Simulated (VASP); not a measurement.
# Ti7GeO15 (a cell with a defect) in VASP: a series of runs

Ti7GeO15 (a cell with a defect) is run at these levels: PBE; tasks: single point.

Program: VASP 6.6.1. These are calculated values, not measurements. Logs are shortened: lines on timing, memory, paths and dates and some standing lists are left out, and cuts for length are marked.

**1. The cell of the first run**

The cell holds a defect, 23 atoms: a = 6.567 Å, b = 6.567 Å, c = 5.927 Å, α = 90.00°, β = 90.00°, γ = 90.00°.

**2. Single point, PBE**

Contents of INCAR:

```
  PREC = Accurate
  ENCUT = 520
  EDIFF = 1E-6
  ISMEAR = -1
  SIGMA = 0.01
  LREAL = F
  LASPH = T
  NELM = 120
  ALGO = Normal
  ISIF = 2
  LWAVE = F
  LCHARG = F
  GGA = PE
  NBANDS = 111
  GGA_COMPAT = F
```

Contents of KPOINTS:

```
Automatic mesh
0
Gamma
  1 1 1
  0.25 0.25 0.25
```

Contents of POSCAR:

```
Ti7GeO15
1.0
    4.6435389800      4.6435389800      0.0000000000
   -4.6435389800      4.6435389800      0.0000000000
    0.0000000000      0.0000000000      5.9273749100
Ti Ge O
7 1 15
Direct
   -0.0050026499      0.4872105112     -0.0041940995
    0.5026462597      0.0497466482      0.0089051226
   -0.0130740800     -0.0061677096      0.2456996600
   -0.0066361024      0.4889425952      0.4905731532
    0.4833258663     -0.0147545870      0.5109330937
   -0.0115155704     -0.0147962578      0.7472267348
    0.4937001735      0.4709384393      0.7049294272
    0.4659947961      0.6031012148      0.1856857406
    0.2009039881      0.5092603960      0.2525359072
    0.6969700295     -0.0084520664      0.2548556524
    0.0026430272      0.1934602044      0.0071004451
    0.0039562498      0.8049608318      0.0075745167
    0.5045841136      0.3192642522      0.0007814589
    0.3100482210     -0.0081862132      0.2560116448
    0.8179180828      0.4955572700      0.2506100968
    0.2058839183      0.4974083366      0.7582940287
    0.6953128883     -0.0142310639      0.7698048578
    0.0016282840      0.1931498807      0.5128941641
    0.5043845890      0.6892285203      0.4947623602
    0.0022172744      0.8044454921      0.5044968549
    0.5094861937      0.2789674009      0.5094455886
    0.3106914804     -0.0158551485      0.7676246347
    0.8038709304      0.5091564882      0.7532346220
```

Potentials or basis: VASP PAW PBE potentials, release 64 (Ti_sv, Ge_d, O).

Run with:

```console
cat potpaw_PBE.64/Ti_sv/POTCAR potpaw_PBE.64/Ge_d/POTCAR potpaw_PBE.64/O/POTCAR > POTCAR
mpirun -np 1 vasp_std > vasp.out
```

OUTCAR:

```text
PREC = Accurate
   ENCUT = 520
   EDIFF = 1E-6
   ISMEAR = -1
   LREAL = F
   LASPH = T
   NELM = 120
   ISIF = 2
   GGA = PE

 ion  position               nearest neighbor table
   1  0.995  0.487  0.996-  15 1.91  23 1.91  11 1.93  16 1.98   9 2.04  12 2.09
   2  0.503  0.050  0.009-  13 1.77  17 1.95  22 1.95  14 1.97  10 1.97
   3  0.987  0.994  0.246-  12 1.88  10 1.90  11 1.93  20 1.98  18 2.06  14 2.12
   4  0.993  0.489  0.491-  15 1.83  18 1.95   9 1.97  23 2.00  20 2.07  16 2.11
   5  0.483  0.985  0.511-  14 1.89  22 1.90  21 1.94  19 1.95  10 2.07  17 2.07
   6  0.988  0.985  0.747-  20 1.87  17 1.93  12 1.95  18 1.95  11 2.06  22 2.12
   7  0.494  0.471  0.705-  21 1.72  19 1.90  16 1.92  13 2.02  23 2.07
   8  0.466  0.603  0.186-   9 1.89  19 1.93  13 2.18
   9  0.201  0.509  0.253-   8 1.89   4 1.97   1 2.04
  10  0.697  0.992  0.255-   3 1.90   2 1.97   5 2.07
  11  0.003  0.193  0.007-   1 1.93   3 1.93   6 2.06
  12  0.004  0.805  0.008-   3 1.88   6 1.95   1 2.09
  13  0.505  0.319  0.001-   2 1.77   7 2.02   8 2.18
  14  0.310  0.992  0.256-   5 1.89   2 1.97   3 2.12
  15  0.818  0.496  0.251-   4 1.83   1 1.91
  16  0.206  0.497  0.758-   7 1.92   1 1.98   4 2.11
  17  0.695  0.986  0.770-   6 1.93   2 1.95   5 2.07
  18  0.002  0.193  0.513-   4 1.95   6 1.95   3 2.06
  19  0.504  0.689  0.495-   7 1.90   8 1.93   5 1.95
  20  0.002  0.804  0.504-   6 1.87   3 1.98   4 2.07
  21  0.509  0.279  0.509-   7 1.72   5 1.94
  22  0.311  0.984  0.768-   5 1.90   2 1.95   6 2.12
  23  0.804  0.509  0.753-   1 1.91   4 2.00   7 2.07

  LATTYP: Found a simple tetragonal cell.
 ALAT       =     6.5669558029
 C/A-ratio  =     0.9026061828

  Lattice vectors:

 A1 = (   4.6435389800,   4.6435389800,   0.0000000000)
 A2 = (  -4.6435389800,   4.6435389800,   0.0000000000)
 A3 = (   0.0000000000,   0.0000000000,   5.9273749100)

Analysis of symmetry for initial positions (statically):
=====================================================================
 Subroutine PRICEL returns:
 Original cell was already a primitive cell.

 Routine SETGRP: Setting up the symmetry group for a
 simple tetragonal supercell.

 Subroutine GETGRP returns: Found  1 space group operations
 (whereof  1 operations were pure point group operations)
 out of a pool of 16 trial point group operations.

The static configuration has the point symmetry C_1 .

Analysis of symmetry for dynamics (positions and initial velocities):
=====================================================================
 Subroutine PRICEL returns:
 Original cell was already a primitive cell.

 Routine SETGRP: Setting up the symmetry group for a
 simple tetragonal supercell.

 Subroutine GETGRP returns: Found  1 space group operations
 (whereof  1 operations were pure point group operations)
 out of a pool of 16 trial point group operations.

The dynamic configuration has the point symmetry C_1 .

 Subroutine INISYM returns: Found  1 space group operations
 (whereof  1 operations are pure point group operations),
 and found     1 'primitive' translations

----------------------------------------------------------------------------------------

                                     Primitive cell

  volume of cell :     255.6175

  direct lattice vectors                    reciprocal lattice vectors
     4.643538980  4.643538980  0.000000000     0.107676495  0.107676495  0.000000000
    -4.643538980  4.643538980  0.000000000    -0.107676495  0.107676495  0.000000000
     0.000000000  0.000000000  5.927374910     0.000000000  0.000000000  0.168708748

  length of vectors
     6.566955803  6.566955803  5.927374910     0.152277559  0.152277559  0.168708748

  position of ions in fractional coordinates (direct lattice)
     0.994997350  0.487210511  0.995805901
     0.502646260  0.049746648  0.008905123
     0.986925920  0.993832290  0.245699660
     0.993363898  0.488942595  0.490573153
     0.483325866  0.985245413  0.510933094
     0.988484430  0.985203742  0.747226735
[... 15 lines left out ...]
     0.310691480  0.984144851  0.767624635
     0.803870930  0.509156488  0.753234622

  ion indices of the primitive-cell ions
   primitive index   ion index
                 1           1
                 2           2
                 3           3
                 4           4
                 5           5
                 6           6
[... 15 lines left out ...]
                22          22
                23          23

----------------------------------------------------------------------------------------

 KPOINTS: Automatic mesh

Automatic generation of k-mesh.
 Grid dimensions read from file:
 generate k-points for:    1    1    1

 Generating k-lattice:

  Cartesian coordinates                     Fractional coordinates (reciprocal lattice)
     0.107676495  0.107676495  0.000000000     1.000000000  0.000000000  0.000000000
    -0.107676495  0.107676495  0.000000000     0.000000000  1.000000000  0.000000000
     0.000000000  0.000000000  0.168708748     0.000000000  0.000000000  1.000000000

  Length of vectors
     0.152277559  0.152277559  0.168708748

  Shift w.r.t. Gamma in fractional coordinates (k-lattice)
     0.250000000  0.250000000  0.250000000

 Subroutine IBZKPT returns following result:
 ===========================================

 Found      4 irreducible k-points:

 Following reciprocal coordinates:
            Coordinates               Weight
  0.250000  0.250000  0.250000      2.000000
 -0.250000  0.250000  0.250000      2.000000
 -0.250000 -0.250000  0.250000      2.000000
  0.250000 -0.250000  0.250000      2.000000
   k-points           NKPTS =      4   k-points in BZ     NKDIM =      4   number of bands    NBANDS=    111
   number of dos      NEDOS =    301   number of ions     NIONS =     23
   total plane-waves  NPLWV = 120000
   dimension x,y,z NGX =    50 NGY =   50 NGZ =   48
   dimension x,y,z NGXF=   100 NGYF=  100 NGZF=   96
   ions per type =               7   1  15
   NGX,Y,Z   is equivalent  to a cutoff of  12.66, 12.66, 13.46 a.u.
   NGXF,Y,Z  is equivalent  to a cutoff of  25.32, 25.32, 26.93 a.u.
 SYSTEM =  unknown system
   PREC   = accura    normal or accurate (medium, high low for compatibility)
   ISTART =      0    job   : 0-new  1-cont  2-samecut
   ICHARG =      2    charge: 1-file 2-atom 10-const
   ISPIN  =      1    spin polarized calculation?
   LNONCOLLINEAR =      F non collinear calculations
   LSORBIT =      F    spin-orbit coupling
   LASPH  =      T    aspherical Exc in radial PAW
   ENCUT  =  520.0 eV  38.22 Ry    6.18 a.u.  12.21 12.21 11.02*2*pi/ulx,y,z
   NELM   =    120;   NELMIN=  2; NELMDL= -5     # of ELM steps
   EDIFF  = 0.1E-05   stopping-criterion for ELM
   LREAL  =      F    real-space projection
   EDIFFG = 0.1E-04   stopping-criterion for IOM
   NSW    =      0    number of steps for IOM
   IBRION =     -1    ionic relax: 0-MD 1-quasi-New 2-CG
   NFREE  =      0    steps in history (QN), initial steepest desc. (CG)
   ISIF   =      2    stress and relaxation
   ISYM   =      2    0-nonsym 1-usesym 2-fastsym
   POTIM  = 0.5000    time-step for ionic-motion
   TEBEG  =    0.0;   TEEND  =   0.0 temperature during run
   PSTRESS=    0.0 pullay stress
   NELECT =     188.0000    total number of electrons
   NUPDOWN=      -1.0000    fix difference up-down
   EMIN   =  10.00;   EMAX   =-10.00  energy-range for DOS
   EFERMI =   0.00;   METHOD = LEGACY
   ISMEAR =    -1;   SIGMA  =   0.01  broadening in eV -4-tet -1-fermi 0-gaus
   EFERMI_NEDOS =   21; number of points for ismear=-14 and -15
   IALGO  =     38    algorithm
   IMIX   =      4    mixing-type and parameters
     AMIX     =   0.40;   BMIX     =  1.00
     AMIX_MAG =   1.60;   BMIX_MAG =  1.00
  volume/ion in A,a.u.               =      11.11        75.00
  Fermi-wavevector in a.u.,A,eV,Ry     =   1.477737  2.792519 29.711147  2.183708
  Thomas-Fermi vector in A             =   2.592105
   LORBIT       =      0    0 simple, 1 ext, 2 COOP (PROOUT), +10 PAW based schemes
   GGA     = PE    functional components
   LHFCALC =     F    Hartree Fock is set to
   AEXX    =    0.0000 exact exchange contribution
   IVDW    =     0    specifies the selected vdW correction
   LEPSILON=     F    determine dielectric tensor
   LRPA    =     F    only Hartree local field effects (RPA)
 non-spin polarized calculation
  energy-cutoff  :      520.00
  volume of cell :      255.62
 maximum number of plane-waves:      6869
 NGX is ok and might be reduce to    50
   NGX = 25   NGY = 25   NGZ = 23

 number of electron     188.0000005 magnetization

 Free energy of the ion-electron system (eV)
  ---------------------------------------------------
  ext. energy  EPLUGINS =         0.00000000
  ---------------------------------------------------
  free energy    TOTEN  =      -198.40435405 eV

  energy without entropy =     -198.40435405  energy(sigma->0) =     -198.40435405

 E-fermi :   4.6889     XC(G=0): -11.1156

 val. band max:        4.3976664938   @ k =   0.2500   0.2500   0.2500
 cond. band min:       6.5764484596   @ k =   0.2500  -0.2500   0.2500
 fundamental gap:      2.1787819658
 Fermi energy:         4.6889282666

 k-point     1 :       0.2500    0.2500    0.2500
  band No.  band energies     occupation
      1     -52.5954      2.00000
      2     -52.5407      2.00000
      3     -52.5045      2.00000
      4     -52.4403      2.00000
      5     -52.4084      2.00000
      6     -52.3371      2.00000
[... 98 lines left out ...]
    105       7.4346      0.00000
    106       7.4887      0.00000

 k-point     2 :      -0.2500    0.2500    0.2500
  band No.  band energies     occupation
      1     -52.5954      2.00000
      2     -52.5407      2.00000
      3     -52.5045      2.00000
      4     -52.4403      2.00000
      5     -52.4084      2.00000
      6     -52.3371      2.00000
[... 98 lines left out ...]
    105       7.4237      0.00000
    106       7.4971      0.00000

 k-point     3 :      -0.2500   -0.2500    0.2500
  band No.  band energies     occupation
      1     -52.5954      2.00000
      2     -52.5407      2.00000
      3     -52.5045      2.00000
      4     -52.4403      2.00000
      5     -52.4084      2.00000
      6     -52.3371      2.00000
[... 98 lines left out ...]
    105       7.4519      0.00000
    106       7.5328      0.00000

 k-point     4 :       0.2500   -0.2500    0.2500
  band No.  band energies     occupation
      1     -52.5954      2.00000
      2     -52.5407      2.00000
      3     -52.5045      2.00000
      4     -52.4403      2.00000
      5     -52.4084      2.00000
      6     -52.3371      2.00000
[... 98 lines left out ...]
    105       7.4183      0.00000
    106       7.4990      0.00000
 [bands above 106 left out]

------------------------ aborting loop because EDIFF is reached ----------------------------------------

  FORCE on cell =-STRESS in cart. coord.  units (eV):
  Direction    XX          YY          ZZ          XY          YZ          ZX
  --------------------------------------------------------------------------------------
  -------------------------------------------------------------------------------------
  Total        5.1660820      5.1589222      4.0233732     -4.5075246      1.0267047     -0.3881281
  in kB       32.3803319     32.3354550     25.2179810    -28.2525797      6.4352521     -2.4327367
  external PRESSURE =      29.9779227 kB  Pullay stress =       0.0000000 kB

 VOLUME and BASIS-vectors are now :
 -----------------------------------------------------------------------------
  energy-cutoff  :      520.00
  volume of cell :      255.62
      direct lattice vectors                 reciprocal lattice vectors
     4.643538980  4.643538980  0.000000000     0.107676495  0.107676495  0.000000000
    -4.643538980  4.643538980  0.000000000    -0.107676495  0.107676495  0.000000000
     0.000000000  0.000000000  5.927374910     0.000000000  0.000000000  0.168708748

 POSITION                                       TOTAL-FORCE (eV/Angst)
 -----------------------------------------------------------------------------------
      2.35793      6.88269      5.90251        -0.071441      0.135191     -0.010192
      2.10306      2.56506      0.05278         0.205803     -0.141891      0.157010
     -0.03207      9.19773      1.45635         0.022588      0.110353      0.191158
      2.34230      6.88315      2.90781        -0.010198      0.150522      0.161255
     -2.33068      6.81937      3.02849         0.099829      0.085739      0.249956
      0.01523      9.16490      4.42909        -0.011534      0.152688      0.177917
[... 15 lines left out ...]
     -3.12721      6.01262      4.55000        -0.096647     -0.027852     -0.060527
      1.36852      6.09709      4.46470         0.120228     -0.129948      0.036890
 -----------------------------------------------------------------------------------
    total drift:                                0.001148      0.000337      0.000352

  FREE ENERGIE OF THE ION-ELECTRON SYSTEM (eV)
  ---------------------------------------------------
  free  energy   TOTEN  =      -198.4043540518 eV

  energy  without entropy=     -198.4043540518  energy(sigma->0) =     -198.40435405
```

Run time: 4.9 min. Hardware: 1 thread of Intel Xeon 8481C, shared host; peak memory 0.38 GiB.

What came out:

| Property | Result |
| --- | --- |
| Free energy | -198.4044 eV |
| Pressure | 3.0 GPa |
| Largest force | 0.393 eV/Å |
| Band gap on the k mesh | 2.18 eV |

Forces on the atoms (eV/Å):
```
Ti  -0.071  0.135 -0.010
Ti   0.206 -0.142  0.157
Ti   0.023  0.110  0.191
Ti  -0.010  0.151  0.161
Ti   0.100  0.086  0.250
Ti  -0.012  0.153  0.178
Ti   0.106  0.214  0.312
Ge  -0.023 -0.004  0.004
O    0.132 -0.119 -0.015
O   -0.149 -0.076 -0.122
O    0.026 -0.043 -0.107
O    0.051 -0.106 -0.053
O   -0.139  0.153 -0.112
O   -0.021 -0.062 -0.129
O   -0.226 -0.053  0.000
O   -0.090  0.040 -0.059
O    0.025 -0.030 -0.129
O    0.041 -0.030 -0.171
O   -0.118  0.050 -0.101
O    0.072 -0.068 -0.057
O    0.053 -0.202 -0.165
O   -0.097 -0.028 -0.061
O    0.120 -0.130  0.037
```

[end of part 1 of 2]
